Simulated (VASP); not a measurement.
A run of VASP 6.6.1 is set up as follows.

INCAR

```
PREC = Accurate ; ENCUT = 600
EDIFF = 1E-6 ; ISMEAR = 0
SIGMA = 0.2 ; LREAL = False
LASPH = True ; NELM = 120
ALGO = Normal ; ISIF = 2
LWAVE = False ; LCHARG = False
GGA = PE ; NBANDS = 29
GGA_COMPAT = False
```

File KPOINTS:

```
Automatic mesh
0
Gamma
  4 4 2
```

The input POSCAR:

```
BeAl4Tl2
1.0
    4.1569520218      0.0000000000      0.0000000000
    0.0000000000      4.1569520218      0.0000000000
    0.0000000000      0.0000000000      9.0098295323
Be Al Tl
1 4 2
Direct
    0.5000000000      0.5000000000      0.1545314137
    0.5000000000      0.0000000000      0.7198101375
    0.0000000000      0.5000000000      0.7198101375
    0.5000000000      0.0000000000      0.0237685611
    0.0000000000      0.5000000000      0.0237685611
    0.5000000000      0.0000000000      0.3773723796
    0.0000000000      0.5000000000      0.3773723796
```

Potentials or basis: VASP PAW PBE potentials, release 64 (Be, Al, Tl_d).

Run with:

```console
$ cat potpaw_PBE.64/Be/POTCAR potpaw_PBE.64/Al/POTCAR potpaw_PBE.64/Tl_d/POTCAR > POTCAR
$ mpirun -np 1 vasp_std > vasp.out
```

(1) Estimate the largest force.

(2) Estimate the band gap on the k mesh.

Answers

(1) 0.045 eV/Å.

(2) zero (bands 20 and 21 overlap by 3.77 eV).

Caveat: the k points lie up to 0.38 Å⁻¹ apart, too coarse for converged energies and pressures of a metal; spin-orbit coupling is left out, which moves the levels of the heavy elements.

The PBE single point behind this (7 atoms in its input) needed 62 s of wall time on one MPI rank of Intel Xeon 8481C. The host was shared, so the time is rough.
